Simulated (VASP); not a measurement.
Ta: relaxation of cell and atoms with r2SCAN+rVV10

Ta:

```
CELL_PARAMETERS angstrom
-1.65128 1.65128 1.65128
1.65128 -1.65128 1.65128
1.65128 1.65128 -1.65128
ATOMIC_POSITIONS crystal
Ta 0.00000 0.00000 0.00000
```

* Program: VASP 6.6.1
* Task: relaxation of cell and atoms
* Functional: r2SCAN
* Dispersion: rVV10
* Potentials or basis: VASP PAW PBE potentials, release 64 (Ta_pv)
* Cutoff: 550 eV
* k mesh: 12 × 12 × 12
* Occupations: fermi-dirac, width 0.1 eV
* Spin: no spin polarisation
* Dipole correction: no
* Further INCAR settings: ALGO = Normal; EDIFF = 1e-07; IBRION = 2; EDIFFG = -0.02; NSW = 80; ISIF = 3

* Pressure after relaxing: 0.1 GPa
* Band gap on the k mesh: zero (an odd number of electrons rules out a gap without spin polarisation)

Final structure:
```
CELL_PARAMETERS angstrom
-1.65128 1.65128 1.65128
1.65128 -1.65128 1.65128
1.65128 1.65128 -1.65128
ATOMIC_POSITIONS crystal
Ta 0.00000 0.00000 0.00000
```

Levels at points of the mesh, in eV from the Fermi level:
| k point | band 2 | band 3 | band 4 | band 5 | band 6 | band 7 | band 8 | band 9 |
| --- | --- | --- | --- | --- | --- | --- | --- | --- |
| (0.00, 0.00, 0.00) | -34.18 | -34.18 | -8.33 | 0.86 | 0.86 | 0.86 | 4.35 | 4.35 |
| (0.50, 0.00, 0.00) | -34.58 | -34.19 | -4.55 | -1.56 | 1.47 | 4.22 | 5.29 | 8.12 |
| (0.50, 0.50, 0.50) | -35.04 | -35.04 | -3.94 | -3.94 | 7.14 | 7.14 | 7.14 | 9.02 |

Run time: 120 s on 1 thread of Intel Xeon 8259CL, with other jobs on the host, peak memory 0.22 GiB.

Caveat: the PAW data sets were made with another functional, which shifts forces and pressure a little; spin-orbit coupling is left out, which moves the levels of the heavy elements.
